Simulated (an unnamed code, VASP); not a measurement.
**BaS: VASP beside the unnamed code**

```
Ba S
1.0
     0.00000    3.16942    3.16942
     3.16942    0.00000    3.16942
     3.16942    3.16942    0.00000
Ba S
1 1
Cartesian
  0.0000 0.0000 0.0000
  3.1694 3.1694 3.1694
```

Alike in both runs: task relaxation of the atoms; functional r2SCAN; k mesh 8 × 8 × 8; occupations fermi-dirac, width 0.02 eV; no spin polarisation.

|  | VASP | unnamed code |
| --- | --- | --- |
| version | VASP 6.6.1 | unnamed code |
| potentials or method | VASP PAW PBE potentials, release 64 (Ba_sv, S) | PAW plane waves |
| plane-wave cutoff (eV) | 520 | 500 |
| valence electrons in the cell | 16 | 16 |

VASP gave:

```
gap on the k mesh at the Fermi level, each at its own relaxed structure (eV) : 2.42
```

Problem. Which values does the unnamed code return?

Solution. gap on the k mesh at the Fermi level, each at its own relaxed structure (eV): 2.52.

VASP's potentials were made for PBE, not for r2SCAN. The unnamed code's warnings: stress scf threshold loose.

Spin-orbit coupling is off throughout. Noted on VASP's run: the relaxation stopped at its first step, so nothing moved.

Time and hardware:

- unnamed code: 4.5 s of wall time on 2 threads of an Intel Xeon Platinum 8488C (Sapphire Rapids), started by `dft run input.yaml --threads 2 --pin off --max-ram 5632MiB --backend cpu --events-out ev --progress --plain --runs-dir out`.

Each time is that of a single run on a shared host, so it is rough. The unnamed code's time covers its whole relaxation. The unnamed code was a development build. These times show the scale of the cost.
